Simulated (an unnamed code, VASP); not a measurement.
TaNbO: VASP beside the unnamed code

```
Ta Nb O
1.0
     2.77187    0.00888    0.13457
    -0.01856    3.40813    0.15038
    -0.21061   -0.20808    4.33835
Ta Nb O
1 1 1
Direct
  0.00000 0.00000 0.00000
  0.50000 0.50000 0.50000
  0.00000 0.00000 0.50000
```

Change from the starting cell: the structure that the rattled cell fell into.

Alike in both runs: functional PBE; k mesh 6 × 6 × 4; occupations gaussian, width 0.1 eV; no spin polarisation.

The unnamed code relaxed the structure, and its values are those at the end. VASP's run is a single point on that final structure, the one shown.

|  | VASP | unnamed code |
| --- | --- | --- |
| version | VASP 6.6.1 | unnamed code |
| potentials or method | VASP PAW PBE potentials, release 64 (Ta_sv_GW, Nb_sv, O) | scalar-relativistic, plane waves, PAW |
| plane-wave cutoff (eV) | 700 | 420 |
| valence electrons in the cell | 32 | 32 |

The unnamed code gave:

```
gap on the k mesh at the Fermi level (eV) : none
pressure (GPa)                            : 0.1
```

Question: What did VASP give for the same quantities?

Answer: gap on the k mesh at the Fermi level (eV): none; pressure (GPa): -0.3.

A gap of «none» marks a metal or a gap that the smearing closes. The functional is the same, so the differences come from potentials, cutoffs and numerics.

The k mesh is coarse, so the values compare programs but aren't converged. Spin-orbit coupling is off throughout.

Cost of the runs:

|  | VASP | unnamed code |
| --- | --- | --- |
| wall time | not given | 26 s |
| run on | 1 core | 1 thread |
| processor | AMD EPYC 7R43 (Zen 3) | Intel Xeon at 2.7 GHz |
| launch command | `mpirun -np 1 vasp_std > vasp.out` | `dft run input.yaml --threads 1 --pin off --max-ram 2560MiB --backend cpu --events-out ev --progress --plain --runs-dir out` |

Each time is that of a single run on a host shared with other jobs, which can slow it. The unnamed code's time covers its whole relaxation, of 9 steps. The unnamed code was a development build. These times show the scale of the cost.
